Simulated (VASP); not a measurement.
# HgTe: single point with PBE

The system is HgTe.

```
CELL_PARAMETERS angstrom
4.72575 0.00000 0.00000
-2.36288 4.09262 0.00000
0.00000 0.00000 10.41561
ATOMIC_POSITIONS crystal
Hg 0.31868 0.31868 0.00000
Hg 0.00000 0.68132 0.66667
Hg 0.68132 0.00000 0.33333
Te 0.48660 0.48660 0.50000
Te 0.00000 0.51340 0.16667
Te 0.51340 0.00000 0.83333
```

```json
{
  "Program": "VASP 6.6.1",
  "Task": "single point",
  "Functional": "PBE",
  "Potentials or basis": "VASP PAW PBE potentials, release 64 (Hg, Te)",
  "Cutoff": "520 eV",
  "k mesh": "6 × 6 × 4",
  "Occupations": "gaussian, width 0.02 eV",
  "Spin": "no spin polarisation",
  "Dipole correction": "no",
  "Further INCAR settings": "ALGO = Normal; EDIFF = 1e-06; NBANDS = 36"
}
```

- Pressure: 0.1 GPa
- Largest force: 0.028 eV/Å
- Band gap on the k mesh: 0.58 eV (least direct gap 0.72 eV)

Forces on the atoms (eV/Å):
```
Hg   0.001  0.002  0.000
Hg   0.001 -0.002  0.000
Hg  -0.003  0.000  0.000
Te  -0.014 -0.024  0.000
Te  -0.014  0.024  0.000
Te   0.028  0.000  0.000
```

Levels at points of the mesh, in eV from the valence-band top:
```
           k point  band 25  band 26  band 27  band 28  band 29  band 30
(0.00, 0.00, 0.00)    -0.19    -0.19    -0.14     0.58     2.11     2.11
(0.50, 0.00, 0.00)    -1.25    -1.01    -0.83     0.86     1.58     1.80
(0.00, 0.00, 0.50)    -0.29    -0.29     0.00     1.40     1.40     2.17
(0.50, 0.00, 0.50)    -1.84    -1.01    -0.71     1.02     1.61     2.46
```

Run time: 2.4 min on 1 thread of AMD EPYC 7R13 Processor (Zen 3) (shared host), peak memory 0.35 GiB.

Caveat: spin-orbit coupling is left out, which moves the levels of the heavy elements. A k mesh can miss the band edges.
